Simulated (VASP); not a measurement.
# PbF2 (Fm-3m) in VASP: notebook, part 2 of 2

VASP 6.6.1.

## (3) Single point, PBE

INCAR reads:

```
SYSTEM = PbF2
ALGO = Normal
EDIFF = 1E-7
ENCUT = 520
GGA = PE
ISIF = 2
ISMEAR = 0
LASPH = .TRUE.
LCHARG = .TRUE.
LELF = .TRUE.
LREAL = .FALSE.
LVHAR = .TRUE.
LWAVE = .FALSE.
NBANDS = 21
NELM = 60
PREC = Accurate
SIGMA = 0.01
```

KPOINTS reads:

```
k-points
0
G
  4 4 4
  0 0 0
```

POSCAR reads:

```
PbF2
1.0
    0.0000000000      2.9458082858      2.9458082858
    2.9458082858      0.0000000000      2.9458082858
    2.9458082858      2.9458082858      0.0000000000
Pb F
1 2
Direct
    0.0000000000      0.0000000000      0.0000000000
    0.2500000000      0.2500000000      0.2500000000
    0.7500000000      0.7500000000      0.7500000000
```

Potentials or basis: VASP PAW PBE potentials, release 64 (Pb_d, F).

Command:

```sh
$ cat potpaw_PBE.64/Pb_d/POTCAR potpaw_PBE.64/F/POTCAR > POTCAR
$ mpirun -np 1 vasp_std > vasp.out
```

OUTCAR:

```text
SYSTEM = PbF2
   EDIFF = 1E-7
   ENCUT = 520
   GGA = PE
   ISIF = 2
   ISMEAR = 0
   LASPH = .TRUE.
   LREAL = .FALSE.
   NELM = 60
   PREC = Accurate

 ion  position               nearest neighbor table
   1  0.000  0.000  0.000-   3 2.55   3 2.55   3 2.55   2 2.55   3 2.55   2 2.55   2 2.55   2 2.55

   2  0.250  0.250  0.250-   1 2.55   1 2.55   1 2.55   1 2.55
   3  0.750  0.750  0.750-   1 2.55   1 2.55   1 2.55   1 2.55

  LATTYP: Found a face centered cubic cell.
 ALAT       =     5.8916165716

  Lattice vectors:

 A1 = (   0.0000000000,   2.9458082858,   2.9458082858)
 A2 = (   2.9458082858,   0.0000000000,   2.9458082858)
 A3 = (   2.9458082858,   2.9458082858,   0.0000000000)

Analysis of symmetry for initial positions (statically):
=====================================================================
 Subroutine PRICEL returns:
 Original cell was already a primitive cell.

 Routine SETGRP: Setting up the symmetry group for a
 face centered cubic supercell.

[... 148 lines left out ...]
  free energy    TOTEN  =       -14.31302981 eV

  energy without entropy =      -14.31302981  energy(sigma->0) =      -14.31302981

 E-fermi :   2.1958     XC(G=0):  -9.4971

 val. band max:        2.1175330381   @ k =  -0.2500   0.5000   0.2500
 cond. band min:       6.5290863759   @ k =   0.5000   0.5000   0.0000
 fundamental gap:      4.4115533379
 Fermi energy:         2.1958027237

 k-point     1 :       0.0000    0.0000    0.0000
  band No.  band energies     occupation
      1     -19.1331      2.00000
      2     -18.4796      2.00000
      3     -12.3450      2.00000
      4     -12.3450      2.00000
      5     -12.3450      2.00000
      6     -12.2801      2.00000
[... 181 lines left out ...]
     20      18.3524      0.00000
     21      18.3524      0.00000

------------------------ aborting loop because EDIFF is reached ----------------------------------------

  FORCE on cell =-STRESS in cart. coord.  units (eV):
  Direction    XX          YY          ZZ          XY          YZ          ZX
  --------------------------------------------------------------------------------------
  -------------------------------------------------------------------------------------
  Total        1.2670697      1.2670697      1.2670697      0.0000000      0.0000000      0.0000000
  in kB       39.7070538     39.7070538     39.7070538      0.0000000      0.0000000      0.0000000
  external PRESSURE =      39.7070538 kB  Pullay stress =       0.0000000 kB

 VOLUME and BASIS-vectors are now :
 -----------------------------------------------------------------------------
  energy-cutoff  :      520.00
  volume of cell :       51.13
      direct lattice vectors                 reciprocal lattice vectors
     0.000000000  2.945808286  2.945808286    -0.169732702  0.169732702  0.169732702
     2.945808286  0.000000000  2.945808286     0.169732702 -0.169732702  0.169732702
     2.945808286  2.945808286  0.000000000     0.169732702  0.169732702 -0.169732702

 POSITION                                       TOTAL-FORCE (eV/Angst)
 -----------------------------------------------------------------------------------
      0.00000      0.00000      0.00000        -0.000000     -0.000000     -0.000000
      1.47290      1.47290      1.47290        -0.000000     -0.000000     -0.000000
      4.41871      4.41871      4.41871         0.000000      0.000000      0.000000
 -----------------------------------------------------------------------------------
    total drift:                                0.000000     -0.000000      0.000000

  FREE ENERGIE OF THE ION-ELECTRON SYSTEM (eV)
  ---------------------------------------------------
  free  energy   TOTEN  =       -14.3130298054 eV

  energy  without entropy=      -14.3130298054  energy(sigma->0) =      -14.31302981
```

OSZICAR:

```text
N       E                     dE             d eps       ncg     rms          rms(c)
DAV:   1     0.293968643314E+03    0.29397E+03   -0.14696E+04   344   0.153E+03
DAV:   2     0.108170439286E+02   -0.28315E+03   -0.26417E+03   365   0.435E+02
DAV:   3    -0.154504745906E+02   -0.26268E+02   -0.25948E+02   401   0.138E+02
DAV:   4    -0.161880817511E+02   -0.73761E+00   -0.73732E+00   371   0.239E+01
DAV:   5    -0.162120726464E+02   -0.23991E-01   -0.23989E-01   414   0.456E+00    0.797E+00
DAV:   6    -0.143150982292E+02    0.18970E+01   -0.84158E+00   451   0.232E+01    0.259E+00
DAV:   7    -0.143166769651E+02   -0.15787E-02   -0.43557E-01   346   0.403E+00    0.154E+00
DAV:   8    -0.143154391381E+02    0.12378E-02   -0.98477E-02   341   0.351E+00    0.553E-01
DAV:   9    -0.143118982323E+02    0.35409E-02   -0.18512E-02   447   0.107E+00    0.101E-01
DAV:  10    -0.143130219052E+02   -0.11237E-02   -0.13979E-03   336   0.286E-01    0.309E-02
DAV:  11    -0.143130212324E+02    0.67284E-06   -0.10993E-04   389   0.878E-02    0.889E-03
DAV:  12    -0.143130300534E+02   -0.88211E-05   -0.16070E-05   346   0.271E-02    0.493E-03
DAV:  13    -0.143130297976E+02    0.25579E-06   -0.25914E-06   475   0.138E-02    0.635E-04
DAV:  14    -0.143130298054E+02   -0.77753E-08   -0.11121E-07   342   0.273E-03
   1 F= -.14313030E+02 E0= -.14313030E+02  d E =-.131187E-29
```

stdout:

```text
POSCAR found type information on POSCAR PbF
 POSCAR found :  2 types and       3 ions
 scaLAPACK will be used
 LDA part: xc-table for (Slater+PW92), standard interpolation
 POSCAR, INCAR and KPOINTS ok, starting setup
 FFT: planning ... GRIDC
 FFT: planning ... GRID_SOFT
 FFT: planning ... GRID
 WAVECAR not read
 entering main loop
```

It took 22 s on 1 thread of AMD EPYC 7R43 (Zen 3), shared host; peak memory 0.13 GiB.

What came out:

```
Free energy            : -14.3130 eV
Pressure               : 4.0 GPa
Band gap on the k mesh : 4.41 eV (least direct gap 4.56 eV)
```

Caveat: the k points lie up to 0.46 Å⁻¹ apart; spin-orbit coupling is left out, which moves the levels of the heavy elements.

## (4) Single point, LDA

INCAR reads:

```
SYSTEM = PbF2
  PREC = Accurate
  ENCUT = 520
  EDIFF = 1E-6
  ISMEAR = 0
  SIGMA = 0.01
  LREAL = .False.
  LASPH = .True.
  NELM = 60
  ALGO = Normal
  ISIF = 2
  LWAVE = .False.
  LCHARG = .False.
  NBANDS = 21
```

KPOINTS reads:

```
regular mesh
0
Gamma
  4 4 4
  0 0 0
```

POSCAR is that of step 3.

Potentials or basis: VASP PAW LDA potentials, release 64 (Pb_d, F).

Command:

```sh
$ cat potpaw_LDA.64/Pb_d/POTCAR potpaw_LDA.64/F/POTCAR > POTCAR
$ mpirun -np 1 vasp_std > vasp.out
```

Wall time 10 s (1 thread of AMD EPYC 7R43 (Zen 3), shared host); peak memory 0.11 GiB.

Results (log left out):

```
Free energy            : -15.9362 eV
Pressure               : -3.3 GPa
Band gap on the k mesh : 4.22 eV (least direct gap 4.38 eV)
```

Levels at points of the mesh, in eV from the valence-band top:
```
           k point  band 11  band 12  band 13  band 14  band 15  band 16  band 17  band 18
(0.00, 0.00, 0.00)    -2.62    -2.12    -2.12    -2.12     6.59     6.59     6.59    10.30
(0.50, 0.00, 0.00)    -2.86    -2.29    -2.29    -0.04     4.81     7.56     7.56    12.85
(0.50, 0.50, 0.00)    -1.67    -1.66    -1.66    -0.16     4.22     7.80     7.80     8.49
```

Caveat: the k points lie up to 0.46 Å⁻¹ apart; spin-orbit coupling is left out, which moves the levels of the heavy elements.

## (5) Single point, r2SCAN

POSCAR is that of step 4.

INCAR.step1 reads:

```
SYSTEM = PbF2
PREC = Accurate ; ENCUT = 520
ISMEAR = 0 ; SIGMA = 0.01
LREAL = .FALSE. ; LASPH = .TRUE.
NELM = 80 ; NBANDS = 21
GGA = PE ; ALGO = Normal
EDIFF = 1E-4 ; LWAVE = .TRUE.
LCHARG = .FALSE.
```

INCAR.step2 reads:

```
SYSTEM = PbF2
PREC = Accurate ; ENCUT = 520
EDIFF = 1E-6 ; ISMEAR = 0
SIGMA = 0.01 ; LREAL = .FALSE.
LASPH = .TRUE. ; NELM = 80
ALGO = Normal ; ISIF = 2
LWAVE = .FALSE. ; LCHARG = .TRUE.
METAGGA = R2SCAN ; LMIXTAU = .TRUE.
LELF = .TRUE. ; LVHAR = .TRUE.
NBANDS = 21 ; ISTART = 1
```

KPOINTS reads:

```
Automatic mesh
0
G
  4 4 4
  0 0 0
```

Potentials or basis: VASP PAW PBE potentials, release 64 (Pb_d, F).

Command:

```sh
$ cat potpaw_PBE.64/Pb_d/POTCAR potpaw_PBE.64/F/POTCAR > POTCAR
$ cp INCAR.step1 INCAR
$ mpirun -np 1 vasp_std > vasp.out
$ cp INCAR.step2 INCAR
$ mpirun -np 1 vasp_std > vasp.out
```

It took 58 s on 1 thread of AMD EPYC 7R43 (Zen 3), shared host; peak memory 0.16 GiB.

The run converged. Its results:

* Free energy: -70.1574 eV
* Pressure: 1.1 GPa
* Band gap on the k mesh: 4.93 eV (least direct gap 5.07 eV)

Levels at points of the mesh, in eV from the valence-band top:
| k point | band 11 | band 12 | band 13 | band 14 | band 15 | band 16 | band 17 | band 18 |
| --- | --- | --- | --- | --- | --- | --- | --- | --- |
| (0.00, 0.00, 0.00) | -2.78 | -2.27 | -2.27 | -2.27 | 7.31 | 7.31 | 7.31 | 10.72 |
| (0.50, 0.00, 0.00) | -2.97 | -2.44 | -2.44 | -0.07 | 5.37 | 8.29 | 8.29 | 13.48 |
| (0.50, 0.50, 0.00) | -1.84 | -1.84 | -1.84 | -0.15 | 4.93 | 8.51 | 8.51 | 9.03 |

Caveat: the k points lie up to 0.46 Å⁻¹ apart; the PAW data sets were made with another functional, which shifts forces and pressure a little; spin-orbit coupling is left out, which moves the levels of the heavy elements. r2SCAN opens gaps a little over a GGA but as a rule still falls short of measured ones.

## (6) The runs side by side

```csv
level,potentials or basis,gap on the mesh (eV),pressure (GPa)
PBE,"VASP PAW PBE potentials, release 64 (Pb_d, F)",4.41,4.0
LDA,"VASP PAW LDA potentials, release 64 (Pb_d, F)",4.22,-3.3
r2SCAN,"VASP PAW PBE potentials, release 64 (Pb_d, F)",4.93,1.1
```

Alike in all rows: task single point; no spin polarisation; cell as given; k mesh 4 × 4 × 4; cutoff (eV) 520; smearing gaussian 0.01 eV.

Caveats: all runs use coarse meshes; spin-orbit coupling is left out, which moves the levels of the heavy elements; the PAW data sets were made with another functional, which shifts forces and pressure a little (at least some runs).

Total energies depend on the potentials used, so only differences within one code and one set of settings carry meaning.
